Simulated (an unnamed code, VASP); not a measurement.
# MoS2: VASP beside the unnamed code

File POSCAR:

```
MoS2
1.0
    3.1414773489      0.0000000028      0.0000000000
   -1.5707386769      2.7205991881      0.0000000000
    0.0000000000      0.0000000000     12.5914593221
Mo S
2 4
Direct
    0.6666666667      0.3333333333      0.2500000000
    0.3333333333      0.6666666667      0.7500000000
    0.6666666667      0.3333333333      0.6261794830
    0.3333333333      0.6666666667      0.3738205170
    0.6666666667      0.3333333333      0.8738205170
    0.3333333333      0.6666666667      0.1261794830
```

The input INCAR.step1:

```
ALGO = Normal ; EDIFF = 1E-5
ENCUT = 520 ; GGA = PE
ISIF = 2 ; ISMEAR = 0
KPAR = 4 ; LASPH = True
LCHARG = False ; LREAL = False
LWAVE = True ; NBANDS = 35
NELM = 100 ; PREC = Accurate
SIGMA = 0.01
```

Contents of INCAR.step2:

```
ALGO = Normal ; EDIFF = 1E-6
ENCUT = 520 ; GGA = PE
HFSCREEN = 0.2079 ; ISIF = 2
ISMEAR = 0 ; ISTART = 1
KPAR = 4 ; LASPH = True
LCHARG = False ; LHFCALC = True
LREAL = False ; LWAVE = False
NBANDS = 35 ; NELM = 100
PREC = Accurate ; PRECFOCK = Fast
SIGMA = 0.01
```

KPOINTS

```
k-points
0
Gamma
  6 6 2
```

Input for the unnamed code:

```yaml
crystal:
  lattice:
    - [3.1414773708, 2.8e-09, 0.0]
    - [-1.5707386878, 2.7205992071, 0.0]
    - [0.0, 0.0, 12.5914589153]
  atoms:
    - { symbol: Mo, position: [0.6666666667, 0.3333333333, 0.25] }
    - { symbol: Mo, position: [0.3333333333, 0.6666666667, 0.75] }
    - { symbol: S, position: [0.6666666667, 0.3333333333, 0.6261794789] }
    - { symbol: S, position: [0.3333333333, 0.6666666667, 0.3738205211] }
    - { symbol: S, position: [0.6666666667, 0.3333333333, 0.8738205211] }
    - { symbol: S, position: [0.3333333333, 0.6666666667, 0.1261794789] }
basis:
  ecutwfc: 420
kpoints:
  mp_grid: { grid: [6, 6, 2] }
hamiltonian:
  xc: hse06
  pseudopotentials: { kind: paw, paw: { folder: soft_1 } }
scf:
  occupations: { method: fixed }
output:
  forces: true
  stress: true
  eigenvalues: true
```

Alike in both runs: task single point; functional HSE06; k mesh 6 × 6 × 2; no spin polarisation.

```csv
,VASP,unnamed code
version,VASP 6.6.1,unnamed code
potentials or method,"VASP PAW PBE potentials, release 64 (Mo_sv, S)","scalar-relativistic, plane waves, PAW"
plane-wave cutoff (eV),520,420
occupations,"gaussian, width 0.01 eV",fixed
valence electrons in the cell,52,52
```

The unnamed code gave:

* gap on the k mesh at the Fermi level (eV): 1.61
* least direct gap on the mesh (eV): 2.22
* pressure (GPa): 0.2
* traceless stress, the component that is largest in VASP (GPa): -0.67
* rms of the force components (eV/Å): 0.119

Problem. What did VASP give for the same quantities?

Solution. gap on the k mesh at the Fermi level (eV): 1.62; least direct gap on the mesh (eV): 2.22; pressure (GPa): -0.1; traceless stress, the component that is largest in VASP (GPa): -0.78; rms of the force components (eV/Å): 0.133.

Atom by atom the forces differ by 0.014 eV/Å (rms over components). The unnamed code's warnings: stress exchange threshold loose, stress scf threshold loose.

Run times:

|  | VASP | unnamed code |
| --- | --- | --- |
| wall time | not given | 15 s |
| run on | 4 cores (one MPI rank each) | 8 threads |
| processor | Intel Xeon Platinum 8488C (Sapphire Rapids) | Intel Xeon Platinum 8259CL (Skylake/Cascade Lake) |
| launch command | `mpirun -np 4 vasp_std > vasp.out` | `dft run input.yaml --threads 8 --pin off --max-ram 22528MiB --backend cpu --events-out ev --progress --plain --runs-dir out` |

Each time is that of a single run on a shared host, so it is rough. A time includes anything else that the run computed. The unnamed code was a development build.
